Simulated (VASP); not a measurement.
# Ga2O3 (C2/m) in VASP: single point with LDA

Aim: the single point of Ga2O3 with LDA.

Program: VASP 6.6.1. These are calculated values, not measurements. Logs are shortened: lines on timing, memory, paths and dates and some standing lists are left out, and cuts for length are marked.

### Step 1. The cell of the first run

Symmetry: C2/m, No. 12, monoclinic system. Conventional cell: a = 12.114 Å, b = 3.018 Å, c = 5.758 Å, α = 90.00°, β = 103.80°, γ = 90.00°. Ga (site symmetry m) has 4 O at 1.82 to 1.85 Å within 2.4 Å. Within 2.5 Å of Ga (site symmetry m) lie 6 O at 1.92 to 2.06 Å. Within 2.4 Å of O (site symmetry m) lie 3 Ga at 1.82 to 1.93 Å. Within 2.7 Å of O (site symmetry m) lie 4 Ga at 1.85 to 2.06 Å and 3 O at 2.59 to 2.63 Å. Within 2.4 Å of O (site symmetry m) lie 3 Ga at 1.82 to 1.92 Å.

### Step 2. Single point, LDA

File INCAR:

```
PREC = Accurate
ENCUT = 600
EDIFF = 1E-6
ISMEAR = 0
SIGMA = 0.01
LREAL = F
LASPH = T
NELM = 120
ALGO = Normal
ISIF = 2
LWAVE = F
LCHARG = F
NBANDS = 55
GGA_COMPAT = F
```

File KPOINTS:

```
Automatic mesh
0
Gamma
  4 4 2
```

File POSCAR:

```
Ga2O3
1.0
    6.0567630153     -1.5090202998      0.0003450255
    6.0567630153      1.5090202998      0.0003450255
   -1.3742694920      0.0000000000      5.5917380907
Ga O
4 6
Direct
    0.0909243842      0.0909243842      0.7952773006
    0.9090756158      0.9090756158      0.2047226994
    0.6588411395      0.6588411395      0.3142848783
    0.3411588605      0.3411588605      0.6857151217
    0.1656413998      0.1656413998      0.1095319428
    0.8343586002      0.8343586002      0.8904680572
    0.1731193587      0.1731193587      0.5623187751
    0.8268806413      0.8268806413      0.4376812249
    0.4962223362      0.4962223362      0.2557064262
    0.5037776638      0.5037776638      0.7442935738
```

Potentials or basis: VASP PAW LDA potentials, release 64 (Ga_d, O).

On the command line:

```console
$ cat potpaw_LDA.64/Ga_d/POTCAR potpaw_LDA.64/O/POTCAR > POTCAR
$ mpirun -np 1 vasp_std > vasp.out
```

OUTCAR:

```text
PREC = Accurate
   ENCUT = 600
   EDIFF = 1E-6
   ISMEAR = 0
   LREAL = F
   LASPH = T
   NELM = 120
   ISIF = 2

 ion  position               nearest neighbor table
   1  0.091  0.091  0.795-   5 1.82  10 1.82  10 1.82   7 1.85
   2  0.909  0.909  0.205-   6 1.82   9 1.82   9 1.82   8 1.85
   3  0.659  0.659  0.314-   9 1.92   5 1.93   5 1.93   8 1.99   7 2.06   7 2.06
   4  0.341  0.341  0.686-  10 1.92   6 1.93   6 1.93   7 1.99   8 2.06   8 2.06
   5  0.166  0.166  0.110-   1 1.82   3 1.93   3 1.93
   6  0.834  0.834  0.890-   2 1.82   4 1.93   4 1.93
   7  0.173  0.173  0.562-   1 1.85   4 1.99   3 2.06   3 2.06
   8  0.827  0.827  0.438-   2 1.85   3 1.99   4 2.06   4 2.06
   9  0.496  0.496  0.256-   2 1.82   2 1.82   3 1.92
  10  0.504  0.504  0.744-   1 1.82   1 1.82   4 1.92

  LATTYP: Found a base centered monoclinic cell.
 ALAT       =    12.1135260503
 B/A-ratio  =     0.2491463334
 C/A-ratio  =     0.4753477912
 COS(beta)  =    -0.2386102921

  Lattice vectors:

 A1 = (   6.0567630153,  -1.5090202998,   0.0003450255)
 A2 = (   6.0567630153,   1.5090202998,   0.0003450255)
 A3 = (  -1.3742694920,   0.0000000000,   5.5917380907)

Analysis of symmetry for initial positions (statically):
=====================================================================
 Subroutine PRICEL returns:
 Original cell was already a primitive cell.

 Routine SETGRP: Setting up the symmetry group for a
 base centered monoclinic supercell.

 Subroutine GETGRP returns: Found  4 space group operations
 (whereof  4 operations were pure point group operations)
 out of a pool of  4 trial point group operations.

The static configuration has the point symmetry C_2h.

Analysis of symmetry for dynamics (positions and initial velocities):
=====================================================================
 Subroutine PRICEL returns:
 Original cell was already a primitive cell.

 Routine SETGRP: Setting up the symmetry group for a
 base centered monoclinic supercell.

 Subroutine GETGRP returns: Found  4 space group operations
 (whereof  4 operations were pure point group operations)
 out of a pool of  4 trial point group operations.

The dynamic configuration has the point symmetry C_2h.

 Subroutine INISYM returns: Found  4 space group operations
 (whereof  4 operations are pure point group operations),
 and found     1 'primitive' translations

----------------------------------------------------------------------------------------

                                     Primitive cell

  volume of cell :     102.2159

  direct lattice vectors                    reciprocal lattice vectors
     6.056763015 -1.509020300  0.000345026     0.082551191 -0.331340804  0.020288429
     6.056763015  1.509020300  0.000345026     0.082551191  0.331340804  0.020288429
    -1.374269492  0.000000000  5.591738091    -0.000010187  0.000000000  0.178832768

  length of vectors
     6.241916421  6.241916421  5.758137851     0.342071700  0.342071700  0.178832768

  position of ions in fractional coordinates (direct lattice)
     0.090924384  0.090924384  0.795277301
     0.909075616  0.909075616  0.204722699
     0.658841139  0.658841139  0.314284878
     0.341158861  0.341158861  0.685715122
     0.165641400  0.165641400  0.109531943
     0.834358600  0.834358600  0.890468057
     0.173119359  0.173119359  0.562318775
     0.826880641  0.826880641  0.437681225
     0.496222336  0.496222336  0.255706426
     0.503777664  0.503777664  0.744293574

  ion indices of the primitive-cell ions
   primitive index   ion index
                 1           1
                 2           2
                 3           3
                 4           4
                 5           5
                 6           6
                 7           7
                 8           8
                 9           9
                10          10

----------------------------------------------------------------------------------------

 KPOINTS: Automatic mesh

Automatic generation of k-mesh.
 Grid dimensions read from file:
 generate k-points for:    4    4    2

 Generating k-lattice:

  Cartesian coordinates                     Fractional coordinates (reciprocal lattice)
     0.020637798 -0.082835201  0.005072107     0.250000000  0.000000000 -0.000000000
     0.020637798  0.082835201  0.005072107     0.000000000  0.250000000 -0.000000000
    -0.000005094  0.000000000  0.089416384     0.000000000  0.000000000  0.500000000

  Length of vectors
     0.085517925  0.085517925  0.089416384

  Shift w.r.t. Gamma in fractional coordinates (k-lattice)
     0.000000000  0.000000000  0.000000000

 Subroutine IBZKPT returns following result:
 ===========================================

 Found     14 irreducible k-points:

 Following reciprocal coordinates:
            Coordinates               Weight
  0.000000  0.000000  0.000000      1.000000
  0.250000  0.000000  0.000000      4.000000
  0.500000  0.000000  0.000000      2.000000
  0.250000  0.250000  0.000000      2.000000
  0.500000  0.250000  0.000000      4.000000
 -0.250000  0.250000  0.000000      2.000000
  0.500000  0.500000  0.000000      1.000000
  0.000000  0.000000  0.500000      1.000000
  0.250000  0.000000  0.500000      4.000000
  0.500000 -0.000000  0.500000      2.000000
  0.250000  0.250000  0.500000      2.000000
  0.500000  0.250000  0.500000      4.000000
 -0.250000  0.250000  0.500000      2.000000
  0.500000  0.500000  0.500000      1.000000
   k-points           NKPTS =     14   k-points in BZ     NKDIM =     14   number of bands    NBANDS=     55
   number of dos      NEDOS =    301   number of ions     NIONS =     10
   total plane-waves  NPLWV = 120000
   dimension x,y,z NGX =    50 NGY =   50 NGZ =   48
   dimension x,y,z NGXF=   100 NGYF=  100 NGZF=   96
   ions per type =               4   6
   NGX,Y,Z   is equivalent  to a cutoff of  13.32, 13.32, 13.86 a.u.
   NGXF,Y,Z  is equivalent  to a cutoff of  26.63, 26.63, 27.72 a.u.
 SYSTEM =  unknown system
   PREC   = accura    normal or accurate (medium, high low for compatibility)
   ISTART =      0    job   : 0-new  1-cont  2-samecut
   ICHARG =      2    charge: 1-file 2-atom 10-const
   ISPIN  =      1    spin polarized calculation?
   LNONCOLLINEAR =      F non collinear calculations
   LSORBIT =      F    spin-orbit coupling
   LASPH  =      T    aspherical Exc in radial PAW
   ENCUT  =  600.0 eV  44.10 Ry    6.64 a.u.  12.47 12.47 11.50*2*pi/ulx,y,z
   NELM   =    120;   NELMIN=  2; NELMDL= -5     # of ELM steps
   EDIFF  = 0.1E-05   stopping-criterion for ELM
   LREAL  =      F    real-space projection
   EDIFFG = 0.1E-04   stopping-criterion for IOM
   NSW    =      0    number of steps for IOM
   IBRION =     -1    ionic relax: 0-MD 1-quasi-New 2-CG
   NFREE  =      0    steps in history (QN), initial steepest desc. (CG)
   ISIF   =      2    stress and relaxation
   ISYM   =      2    0-nonsym 1-usesym 2-fastsym
   POTIM  = 0.5000    time-step for ionic-motion
   TEBEG  =    0.0;   TEEND  =   0.0 temperature during run
   PSTRESS=    0.0 pullay stress
   NELECT =      88.0000    total number of electrons
   NUPDOWN=      -1.0000    fix difference up-down
   EMIN   =  10.00;   EMAX   =-10.00  energy-range for DOS
   EFERMI =   0.00;   METHOD = LEGACY
   ISMEAR =     0;   SIGMA  =   0.01  broadening in eV -4-tet -1-fermi 0-gaus
   EFERMI_NEDOS =   21; number of points for ismear=-14 and -15
   IALGO  =     38    algorithm
   IMIX   =      4    mixing-type and parameters
     AMIX     =   0.40;   BMIX     =  1.00
     AMIX_MAG =   1.60;   BMIX_MAG =  1.00
  volume/ion in A,a.u.               =      10.22        68.98
  Fermi-wavevector in a.u.,A,eV,Ry     =   1.557386  2.943032 33.000256  2.425450
  Thomas-Fermi vector in A             =   2.661044
   LORBIT       =      0    0 simple, 1 ext, 2 COOP (PROOUT), +10 PAW based schemes
   GGA     = CA    functional components
   LHFCALC =     F    Hartree Fock is set to
   AEXX    =    0.0000 exact exchange contribution
   IVDW    =     0    specifies the selected vdW correction
   LEPSILON=     F    determine dielectric tensor
   LRPA    =     F    only Hartree local field effects (RPA)
 non-spin polarized calculation
 Gauss-broadening in eV      SIGMA  =   0.01
  energy-cutoff  :      600.00
  volume of cell :      102.22
 maximum number of plane-waves:      3436
 NGX is ok and might be reduce to    50

 number of electron      87.9999999 magnetization

 Free energy of the ion-electron system (eV)
  ---------------------------------------------------
  ext. energy  EPLUGINS =         0.00000000
  ---------------------------------------------------
  free energy    TOTEN  =       -68.19725246 eV

  energy without entropy =      -68.19725246  energy(sigma->0) =      -68.19725246

 E-fermi :   3.9124     XC(G=0): -12.3368

 val. band max:        3.8367551819   @ k =   0.5000   0.5000   0.5000
 cond. band min:       6.3576556094   @ k =   0.0000   0.0000   0.0000
 fundamental gap:      2.5209004276
 Fermi energy:         3.9124143053

 k-point     1 :       0.0000    0.0000    0.0000
  band No.  band energies     occupation
      1     -15.0671      2.00000
      2     -13.7810      2.00000
      3     -13.7584      2.00000
      4     -13.6453      2.00000
      5     -13.1252      2.00000
      6     -13.1185      2.00000
[... 47 lines left out ...]
     54      16.0937      0.00000
     55      16.4787      0.00000

 k-point     2 :       0.2500    0.0000    0.0000
  band No.  band energies     occupation
      1     -14.5802      2.00000
      2     -13.7119      2.00000
      3     -13.6094      2.00000
      4     -13.4203      2.00000
      5     -13.1380      2.00000
      6     -13.1233      2.00000
[... 47 lines left out ...]
     54      14.5208      0.00000
     55      15.3629      0.00000
[... 636 lines left out ...]
     54      15.4574      0.00000
     55      15.6882      0.00000

 k-point    14 :       0.5000    0.5000    0.5000
  band No.  band energies     occupation
      1     -14.6219      2.00000
      2     -14.1540      2.00000
      3     -13.9658      2.00000
      4     -13.6192      2.00000
      5     -13.2894      2.00000
      6     -12.9990      2.00000
[... 47 lines left out ...]
     54      15.8996      0.00000
     55      16.7644      0.00000

------------------------ aborting loop because EDIFF is reached ----------------------------------------

  FORCE on cell =-STRESS in cart. coord.  units (eV):
  Direction    XX          YY          ZZ          XY          YZ          ZX
  --------------------------------------------------------------------------------------
  -------------------------------------------------------------------------------------
  Total        0.8592793      1.1046646      0.9503871      0.0000000      0.0000000      0.0301467
  in kB       13.4687216     17.3149981     14.8967847      0.0000000      0.0000000      0.4725329
  external PRESSURE =      15.2268348 kB  Pullay stress =       0.0000000 kB

 VOLUME and BASIS-vectors are now :
 -----------------------------------------------------------------------------
  energy-cutoff  :      600.00
  volume of cell :      102.22
      direct lattice vectors                 reciprocal lattice vectors
     6.056763015 -1.509020300  0.000345026     0.082551191 -0.331340804  0.020288429
     6.056763015  1.509020300  0.000345026     0.082551191  0.331340804  0.020288429
    -1.374269492  0.000000000  5.591738091    -0.000010187  0.000000000  0.178832768

 POSITION                                       TOTAL-FORCE (eV/Angst)
 -----------------------------------------------------------------------------------
      0.00849      0.00000      4.44705         0.026147      0.000000     -0.005666
     10.73077      0.00000      1.14538        -0.026147      0.000000      0.005666
      7.54898      0.00000      1.75785        -0.005909      0.000000      0.026110
      3.19028      0.00000      3.83457         0.005909      0.000000     -0.026110
      1.85598      0.00000      0.61259         0.056591      0.000000      0.024457
      8.88328      0.00000      4.97984        -0.056591      0.000000     -0.024457
      1.32431      0.00000      3.14446         0.013872      0.000000     -0.042427
      9.41495      0.00000      2.44797        -0.013872      0.000000      0.042427
      5.65959      0.00000      1.43019         0.058600      0.000000      0.023882
      5.07966      0.00000      4.16224        -0.058600      0.000000     -0.023882
 -----------------------------------------------------------------------------------
    total drift:                               -0.000000      0.000000      0.000000

  FREE ENERGIE OF THE ION-ELECTRON SYSTEM (eV)
  ---------------------------------------------------
  free  energy   TOTEN  =       -68.1972524551 eV

  energy  without entropy=      -68.1972524551  energy(sigma->0) =      -68.19725246
```

It took 8.1 min on 1 thread of Intel Xeon 8259CL, shared host; peak memory 0.26 GiB.

Results:

- Free energy: -68.1973 eV
- Pressure: 1.5 GPa
- Largest force: 0.063 eV/Å
- Band gap on the k mesh: 2.52 eV (least direct gap 2.53 eV)

Forces in eV/Å, atoms in the order of the input:
```
Ga   0.026  0.000 -0.006
Ga  -0.026  0.000  0.006
Ga  -0.006  0.000  0.026
Ga   0.006  0.000 -0.026
O    0.057  0.000  0.024
O   -0.057  0.000 -0.024
O    0.014  0.000 -0.042
O   -0.014  0.000  0.042
O    0.059  0.000  0.024
O   -0.059  0.000 -0.024
```

Stress tensor (GPa, compression positive):
```
1.35 0.00 0.05
0.00 1.73 0.00
0.05 0.00 1.49
```

Caveat: the k points lie up to 0.56 Å⁻¹ apart.
